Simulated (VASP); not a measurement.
SrVO3: single point with r2SCAN

The system is SrVO3.

```xyz
5
Lattice="3.8617 0.0000 0.0000 0.0000 3.8617 0.0000 0.0000 0.0000 3.8617" Properties=species:S:1:pos:R:3 pbc="T T T"
Sr    1.9309    1.9309    1.9309
V     0.0000    0.0000    0.0000
O     1.9309    0.0000    0.0000
O     0.0000    1.9309    0.0000
O     0.0000    0.0000    1.9309
```

| Quantity | Value |
| --- | --- |
| Program | VASP 6.6.1 |
| Task | single point |
| Functional | r2SCAN |
| Potentials or basis | VASP PAW PBE potentials, release 64 (Sr_sv, V_sv, O) |
| Cutoff | 520 eV |
| k mesh | 8 × 8 × 8 |
| Occupations | gaussian, width 0.05 eV |
| Spin | collinear spin, ferromagnetic start |
| Starting moments | [0.0, 1.0, 0.0, 0.0, 0.0] μB |
| Dipole correction | no |
| Further INCAR settings | ALGO = Normal; EDIFF = 1e-06; NBANDS = 32 |

The pressure is -4.1 GPa and the net moment is 0.16 μB per cell. The site moments are Sr -0.00; V +0.16; O -0.00 μB and the valence electrons inside the program's atomic spheres are Sr 8.08; V 11.48; O 5.07.

Levels at points of the mesh, in eV from the Fermi level:
Spin up:
| k point | band 18 | band 19 | band 20 | band 21 | band 22 | band 23 |
| --- | --- | --- | --- | --- | --- | --- |
| (0.00, 0.00, 0.00) | -2.73 | -2.73 | -2.73 | -1.10 | -1.10 | -1.10 |
| (0.50, 0.00, 0.00) | -4.37 | -3.17 | -3.17 | -0.99 | 0.77 | 0.77 |
| (0.50, 0.50, 0.00) | -3.94 | -3.94 | -2.41 | 0.74 | 0.74 | 1.12 |
| (0.50, 0.50, 0.50) | -2.32 | -2.32 | -2.32 | 1.33 | 1.33 | 1.33 |
Spin down:
```csv
k point,band 16,band 17,band 18,band 19,band 20,band 21,band 22,band 23,band 24,band 25
"(0.00, 0.00, 0.00)",-3.56,-3.56,-2.73,-2.73,-2.73,-0.85,-0.85,-0.85,1.24,1.24
"(0.50, 0.00, 0.00)",-4.81,-4.81,-4.38,-3.18,-3.18,-0.73,0.99,0.99,1.26,3.60
"(0.50, 0.50, 0.00)",-5.32,-4.45,-3.94,-3.94,-2.42,0.97,0.97,1.36,2.29,5.50
"(0.50, 0.50, 0.50)",-6.20,-6.20,-2.32,-2.32,-2.32,1.57,1.57,1.57,5.50,5.50
```

Wall time 2.9 min on 1 thread of Intel(R) Xeon(R) 6975P-C (Granite Rapids) (shared host), peak memory 0.27 GiB.

Caveat: the cell stands under tension; the PAW data sets were made with another functional, which shifts forces and pressure a little; semilocal functionals often make such compounds metallic where correlation or magnetic order opens a gap, which also shifts bond lengths. With open d or f shells a metallic result of r2SCAN can be an artefact of self-interaction; +U or a hybrid may open a gap.
